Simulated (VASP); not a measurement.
# KMgF3 (Pm-3m) in VASP: dielectric tensor with PBE

Aim: the dielectric tensor of KMgF3 with PBE.

Everything below comes from runs of VASP 6.6.1. Logs are shortened: lines on timing, memory, paths and dates and some standing lists are left out, and cuts for length are marked.

### Step 1. The cell of the first run

It takes space group Pm-3m (No. 221, cubic). Conventional cell: a = 3.980 Å, b = 3.980 Å, c = 3.980 Å, α = 90.00°, β = 90.00°, γ = 90.00°. Within 3.7 Å of K (site symmetry m-3m) lie 12 F at 2.81 Å and 8 Mg at 3.45 Å. Within 2.6 Å of Mg (site symmetry m-3m) lie 6 F at 1.99 Å. F (site symmetry 4/mmm) has 2 Mg at 1.99 Å within 2.6 Å.

### Step 2. Dielectric tensor, PBE

Contents of INCAR:

```
SYSTEM = KMgF3
  PREC = Accurate
  ENCUT = 520
  EDIFF = 1E-8
  ISMEAR = 0
  SIGMA = 0.01
  LREAL = .FALSE.
  LASPH = .TRUE.
  NELM = 60
  ALGO = Normal
  ISIF = 2
  LWAVE = .FALSE.
  LCHARG = .FALSE.
  GGA = PE
  LEPSILON = .TRUE.
```

Contents of KPOINTS:

```
regular mesh
0
G
  6 6 6
  0 0 0
```

Contents of POSCAR:

```
KMgF3
1.0
    3.9802355502      0.0000000000      0.0000000000
    0.0000000000      3.9802355502      0.0000000000
    0.0000000000      0.0000000000      3.9802355502
K Mg F
1 1 3
Direct
    0.5000000000      0.5000000000      0.5000000000
    0.0000000000      0.0000000000      0.0000000000
    0.5000000000      0.0000000000      0.0000000000
    0.0000000000      0.5000000000      0.0000000000
    0.0000000000      0.0000000000      0.5000000000
```

Potentials or basis: VASP PAW PBE potentials, release 64 (K_sv, Mg, F).

The run is started by

```
> cat potpaw_PBE.64/K_sv/POTCAR potpaw_PBE.64/Mg/POTCAR potpaw_PBE.64/F/POTCAR > POTCAR
> mpirun -np 1 vasp_std > vasp.out
```

OUTCAR:

```text
SYSTEM = KMgF3
   PREC = Accurate
   ENCUT = 520
   EDIFF = 1E-8
   ISMEAR = 0
   LREAL = .FALSE.
   LASPH = .TRUE.
   NELM = 60
   ISIF = 2
   GGA = PE
   LEPSILON = .TRUE.

 ion  position               nearest neighbor table
   1  0.500  0.500  0.500-   3 2.81   4 2.81   5 2.81   3 2.81   4 2.81   3 2.81   5 2.81   3 2.81
                             4 2.81   5 2.81   4 2.81   5 2.81   2 3.45   2 3.45   2 3.45   2 3.45
   2  0.000  0.000  0.000-   3 1.99   4 1.99   5 1.99   5 1.99   4 1.99   3 1.99   1 3.45   1 3.45
                             1 3.45   1 3.45   1 3.45   1 3.45   1 3.45   1 3.45
   3  0.500  0.000  0.000-   2 1.99   2 1.99   1 2.81   1 2.81   1 2.81   1 2.81
   4  0.000  0.500  0.000-   2 1.99   2 1.99   1 2.81   1 2.81   1 2.81   1 2.81
   5  0.000  0.000  0.500-   2 1.99   2 1.99   1 2.81   1 2.81   1 2.81   1 2.81

  LATTYP: Found a simple cubic cell.
 ALAT       =     3.9802355502

  Lattice vectors:

 A1 = (   3.9802355502,   0.0000000000,   0.0000000000)
 A2 = (   0.0000000000,   3.9802355502,   0.0000000000)
 A3 = (   0.0000000000,   0.0000000000,   3.9802355502)

Analysis of symmetry for initial positions (statically):
=====================================================================
 Subroutine PRICEL returns:
 Original cell was already a primitive cell.

 Routine SETGRP: Setting up the symmetry group for a
 simple cubic supercell.

 Subroutine GETGRP returns: Found 48 space group operations
 (whereof 48 operations were pure point group operations)
 out of a pool of 48 trial point group operations.

The static configuration has the point symmetry O_h .

Analysis of symmetry for dynamics (positions and initial velocities):
=====================================================================
 Subroutine PRICEL returns:
 Original cell was already a primitive cell.

 Routine SETGRP: Setting up the symmetry group for a
 simple cubic supercell.

 Subroutine GETGRP returns: Found 48 space group operations
 (whereof 48 operations were pure point group operations)
 out of a pool of 48 trial point group operations.

The dynamic configuration has the point symmetry O_h .

 Subroutine INISYM returns: Found 48 space group operations
 (whereof 48 operations are pure point group operations),
 and found     1 'primitive' translations
[... 629 lines left out ...]
      0.00000      0.00000      1.99012         0.000000      0.000000      0.000000
 -----------------------------------------------------------------------------------
    total drift:                                0.000000     -0.000000      0.000000

  FREE ENERGIE OF THE ION-ELECTRON SYSTEM (eV)
  ---------------------------------------------------
  free  energy   TOTEN  =       -24.4080596773 eV

  energy  without entropy=      -24.4080596773  energy(sigma->0) =      -24.40805968

 HEAD OF MICROSCOPIC STATIC DIELECTRIC TENSOR (INDEPENDENT PARTICLE, excluding Hartree and local field effects)
 ------------------------------------------------------
           2.146647     0.000000    -0.000000
          -0.000000     2.146647     0.000000
           0.000000    -0.000000     2.146647
 ------------------------------------------------------

 Free energy of the ion-electron system (eV)
  ---------------------------------------------------
  ---------------------------------------------------
  free energy    TOTEN  =        -0.20511728 eV

  energy without entropy =       -0.20511728

------------------------ aborting loop because EDIFF is reached ----------------------------------------

--------------------------------------- Ionic step        2  -------------------------------------------

------------------------ aborting loop because EDIFF is reached ----------------------------------------

--------------------------------------- Ionic step        3  -------------------------------------------

 Free energy of the ion-electron system (eV)
  ---------------------------------------------------
  ---------------------------------------------------
  free energy    TOTEN  =        -0.20511723 eV

  energy without entropy =       -0.20511723

------------------------ aborting loop because EDIFF is reached ----------------------------------------

 PIEZOELECTRIC TENSOR FIELD DIRECTION 3  (e Angst)
 -----------------------------------------------------------------------------
     0.00043  0.00000 -0.00000           (  0.00000  0.00000 -0.00000)
     0.00000  0.00043  0.00000           (  0.00000  0.00000  0.00000)
    -0.00000  0.00000 -0.00120           ( -0.00000  0.00000 -0.00002)

 PIEZOELECTRIC TENSOR FIELD DIRECTION 3  (C/m^2)
 -----------------------------------------------------------------------------
     0.00011  0.00000 -0.00000
     0.00000  0.00011  0.00000
    -0.00000  0.00000 -0.00031

 MACROSCOPIC STATIC DIELECTRIC TENSOR (including local field effects in DFT)
 ------------------------------------------------------
           2.072455     0.000000    -0.000000
           0.000000     2.072455     0.000000
          -0.000000     0.000000     2.072455
 ------------------------------------------------------

 PIEZOELECTRIC TENSOR (including local field effects)  for field in x, y, z        (e  Angst)
          XX          YY          ZZ          XY          YZ          ZX
  --------------------------------------------------------------------------------
  x     0.00000     0.00000     0.00000     0.00000     0.00000     0.00000
  y     0.00000     0.00000     0.00000     0.00000     0.00000     0.00000
  z     0.00000     0.00000     0.00000     0.00000     0.00000     0.00000

 PIEZOELECTRIC TENSOR (including local field effects)  for field in x, y, z        (C/m^2)
          XX          YY          ZZ          XY          YZ          ZX
  --------------------------------------------------------------------------------
  x     0.00000     0.00000     0.00000     0.00000     0.00000     0.00000
  y     0.00000     0.00000     0.00000     0.00000     0.00000     0.00000
  z     0.00000     0.00000     0.00000     0.00000     0.00000     0.00000

 BORN EFFECTIVE CHARGES (including local field effects) (in |e|, cummulative output)
 ---------------------------------------------------------------------------------
 ion    1
    1     1.18331     0.00000     0.00000
    2     0.00000     1.18331     0.00000
    3     0.00000     0.00000     1.18331
 ion    2
    1     1.99528     0.00000    -0.00000
    2     0.00000     1.99528     0.00000
    3     0.00000    -0.00000     1.99528
 ion    3
    1    -1.24596     0.00000    -0.00000
    2    -0.00000    -0.96631     0.00000
    3     0.00000    -0.00000    -0.96631
 ion    4
    1    -0.96631     0.00000     0.00000
    2    -0.00000    -1.24596    -0.00000
    3     0.00000     0.00000    -0.96631
 ion    5
    1    -0.96631     0.00000    -0.00000
    2    -0.00000    -0.96631    -0.00000
    3     0.00000     0.00000    -1.24596
```

OSZICAR:

```text
N       E                     dE             d eps       ncg     rms          rms(c)
DAV:   1     0.243266256814E+03    0.24327E+03   -0.17970E+04   808   0.154E+03
[... 13 lines left out ...]
RMM:   9    -0.205111375043E+00   -0.15490E-04   -0.33971E-06  3359   0.661E-03    0.133E-03
RMM:  10    -0.205114854459E+00   -0.34794E-05   -0.53932E-07  3229   0.275E-03    0.769E-04
RMM:  11    -0.205117809956E+00   -0.29555E-05    0.23034E-07  3163   0.151E-03    0.169E-04
RMM:  12    -0.205116700914E+00    0.11090E-05   -0.45089E-07  2961   0.803E-04    0.548E-05
RMM:  13    -0.205117037176E+00   -0.33626E-06    0.38186E-08  2662   0.499E-04    0.293E-05
RMM:  14    -0.205117209268E+00   -0.17209E-06   -0.47026E-08  2568   0.368E-04    0.182E-05
RMM:  15    -0.205117232386E+00   -0.23117E-07   -0.14633E-08  2351   0.315E-04    0.767E-06
```

stdout:

```text
POSCAR found type information on POSCAR K MgF
 POSCAR found :  3 types and       5 ions
 scaLAPACK will be used
 LDA part: xc-table for (Slater+PW92), standard interpolation
 POSCAR, INCAR and KPOINTS ok, starting setup
 FFT: planning ... GRIDC
 FFT: planning ... GRID_SOFT
 FFT: planning ... GRID
 WAVECAR not read
 entering main loop
 Linear response reoptimize wavefunctions to high precision
 Linear response G [H, r] |phi>, progress :
  Direction:   1
 Linear response G [H, r] |phi>, progress :
  Direction:   2
 Linear response G [H, r] |phi>, progress :
  Direction:   3
 Linear response to external field (no local field effect), progress :
  Direction:   1
 dielectric tensor                  component  1 :     2.035    -0.095    -0.048
 Linear response to external field (no local field effect), progress :
  Direction:   2
 dielectric tensor                  component  2 :    -0.095     2.207    -0.081
 Linear response to external field (no local field effect), progress :
  Direction:   3
 dielectric tensor                  component  3 :    -0.048    -0.081     2.199
 Linear response to external field, progress :
  Direction:   1
 dielectric tensor                  component  1 :     2.072    -0.078    -0.072
 Linear response to external field, progress :
  Direction:   2
 dielectric tensor                  component  2 :    -0.078     2.072    -0.072
 Linear response to external field, progress :
  Direction:   3
 dielectric tensor                  component  3 :    -0.061    -0.089     2.072
 Born effective charges drift removed
```

Run time: 6.9 min. Hardware: 1 thread of Intel Xeon Platinum 8259CL at 2.50GHz (Skylake/Cascade Lake), shared host; peak memory 0.28 GiB.

What came out:

- Band gap on the k mesh: 7.34 eV (least direct gap 7.66 eV)
- Electronic dielectric tensor (diagonal): 2.07
- Born charges (mean of the diagonal): K +1.18; Mg +2.00; F -1.06 e

Electronic dielectric tensor:
```
2.07 0.00 0.00
0.00 2.07 0.00
0.00 0.00 2.07
```

Born effective charge tensors (e):
atom 1, K
```
1.18 0.00 0.00
0.00 1.18 0.00
0.00 0.00 1.18
```
atom 2, Mg
```
2.00 0.00 0.00
0.00 2.00 0.00
0.00 0.00 2.00
```
atom 3, F
```
-1.25  0.00  0.00
 0.00 -0.97  0.00
 0.00  0.00 -0.97
```
atom 4, F
```
-0.97  0.00  0.00
 0.00 -1.25  0.00
 0.00  0.00 -0.97
```
atom 5, F
```
-0.97  0.00  0.00
 0.00 -0.97  0.00
 0.00  0.00 -1.25
```

A k mesh can miss the band edges. A hybrid or GW would open this gap; PBE tends to underestimate it.
